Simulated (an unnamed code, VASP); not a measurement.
**Al2O5 in VASP and in the unnamed code**

```xyz
7
Lattice="3.0040 0.0207 0.0134 -1.4807 2.4454 -0.0252 0.0605 -0.0920 12.2580" Properties=species:S:1:pos:R:3 pbc="T T T"
Al   -0.0482    1.3944    1.3778
Al    1.6288    0.9810   10.8636
O     0.0204   -0.2035    5.5471
O     0.0531    0.1074    6.7233
O     1.4567    0.6408    2.0552
O     0.1228    1.7347   10.1862
O    -0.0056    0.0014   -0.0027
```

Change from the starting cell: cell x1, atoms moved at random (sigma 0.15 Å) and cell strained at random (1.5 %), then relaxed without symmetry.

Alike in both runs: functional PBE; k mesh 6 × 6 × 1; occupations gaussian, width 0.1 eV; collinear spin.

The unnamed code relaxed the structure, and its values are those at the end. VASP's run is a single point on that final structure, the one shown.

|  | VASP | unnamed code |
| --- | --- | --- |
| version | VASP 6.6.1 | unnamed code |
| potentials or method | VASP PAW PBE potentials, release 64 (Al, O) | scalar-relativistic, plane waves, PAW |
| plane-wave cutoff (eV) | 600 | 420 |
| valence electrons in the cell | 36 | 36 |

```csv
,VASP,unnamed code,unnamed code less VASP
gap on the k mesh at the Fermi level (eV),0.87,0.84,-0.023
least direct gap on the mesh (eV),1.14,1.12,-0.022
pressure (GPa),0.6,0.0,-0.52
rms of the force components (eV/Å),0.345,0.009,-0.3358
net moment per atom (μB),0.29,0.29,0.000
size of the moment on the site where the two differ most (μB),0.81,0.56,-0.252
```

Site moments also hang on the region over which each program counts them. With one functional, cell and mesh, what is left measures potentials, basis and numerics.

The k mesh is coarse, so the values compare programs but aren't converged. Noted on VASP's run: the standard files for N, O and F lose accuracy on very short bonds.

Cost of the runs:

|  | VASP | unnamed code |
| --- | --- | --- |
| wall time | not given | 127 s |
| run on | 1 core | 1 thread |
| processor | virtual AMD Turin | Intel Xeon 6975P-C (Granite Rapids) |
| launch command | `mpirun -np 1 vasp_std > vasp.out` | `dft run input.yaml --threads 1 --pin off --max-ram 2560MiB --backend cpu --events-out ev --progress --plain --runs-dir out` |

Each time is that of a single run on a host shared with other jobs, which can slow it. The unnamed code's time covers its whole relaxation, of 21 steps. The unnamed code was a development build. These times show the scale of the cost.
